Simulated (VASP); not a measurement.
## GaN: single point with r2SCAN

The system is GaN.

```
Ga N
1.0
     0.00000    2.10852    2.10852
     2.02460    0.00000    2.10852
     2.02460    2.10852    0.00000
Ga N
1 1
Direct
  0.50000 0.50000 0.50000
  0.00000 0.00000 0.00000
```

This cell differs from its parent crystal: uniaxial x strain -4.0%.

```yaml
Program: VASP 6.6.1
Task: single point
Functional: r2SCAN
Potentials_or_basis: VASP PAW PBE potentials, release 64 (Ga_d, N_h)
Cutoff: 1460 eV
k_mesh: 10 × 10 × 10
Occupations: gaussian, width 0.01 eV
Spin: no spin polarisation
```

The pressure is 12.9 GPa. The band gap on the k mesh is 1.17 eV (least direct gap 3.85 eV).

Stress tensor (GPa, compression positive):
```
20.26  0.00  0.00
 0.00  9.21  0.00
 0.00  0.00  9.21
```

Levels at points of the mesh, in eV from the valence-band top:
| k point | band 6 | band 7 | band 8 | band 9 | band 10 | band 11 | band 12 | band 13 |
| --- | --- | --- | --- | --- | --- | --- | --- | --- |
| (0.00, 0.00, 0.00) | -14.26 | -0.86 | -0.47 | -0.47 | 3.38 | 15.65 | 15.65 | 15.98 |
| (0.50, 0.00, 0.00) | -14.11 | -8.61 | -0.30 | -0.08 | 5.53 | 9.67 | 10.64 | 11.01 |
| (0.50, 0.50, 0.00) | -11.55 | -7.65 | -3.51 | -2.93 | 1.60 | 8.74 | 13.37 | 15.79 |
| (0.00, 0.50, 0.50) | -11.16 | -7.54 | -3.49 | -3.49 | 1.17 | 8.22 | 13.90 | 16.04 |

Wall time 19 min on 1 thread of AMD EPYC 7571 (shared host), peak memory 0.31 GiB.

Caveat: the cell differs from its parent crystal (uniaxial x strain -4.0%); the stress differs along the axes, from 9 to 20 GPa; the PAW data sets were made with another functional, which shifts forces and pressure a little. A k mesh can miss the band edges.
